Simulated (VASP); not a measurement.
The system is GaN.

```
CELL_PARAMETERS angstrom
0.00000 2.25350 2.25350
2.25350 0.00000 2.25350
2.25350 2.25350 0.00000
ATOMIC_POSITIONS crystal
Ga 0.00000 0.00000 0.00000
N 0.75000 0.75000 0.75000
```

* Program: VASP 6.6.1
* Task: relaxation of volume and atoms at fixed shape
* Functional: PBE
* Potentials or basis: VASP PAW PBE potentials, release 64 (Ga_d, N)
* Cutoff: 600 eV
* k mesh: 8 × 8 × 8
* Occupations: gaussian, width 0.01 eV
* Spin: no spin polarisation

At the start: pressure 4.9 GPa; volume 11.44 Å³/atom.

**Question.** How do energy, volume and symmetry change on relaxing?

**Answer.** Over 3 steps the energy falls by 4.7 meV/atom and the volume is 11.76 Å³/atom (+2.8 %); space group F-43m (No. 216, to 0.1 Å) before and after.

Step by step:
```
step  energy change (eV)  largest force (eV/Å)  pressure (GPa)  volume (Å³)
   1              0.0000                0.0000            4.91        22.89
   2             -0.0029                0.0000           -3.73        24.07
   3             -0.0094                0.0000           -0.02        23.52
```

Final structure:
```
Ga N
1.0
     0.00000    2.27407    2.27407
     2.27407    0.00000    2.27407
     2.27407    2.27407    0.00000
Ga N
1 1
Direct
  0.00000 0.00000 0.00000
  0.75000 0.75000 0.75000
```

The PBE cell relaxation behind this (2 atoms in its input) took 63 s (wall time) on one MPI rank of Intel Xeon 8259CL. Launch command: `mpirun -np 1 vasp_std > vasp.out`. The host was shared, so the time is rough.
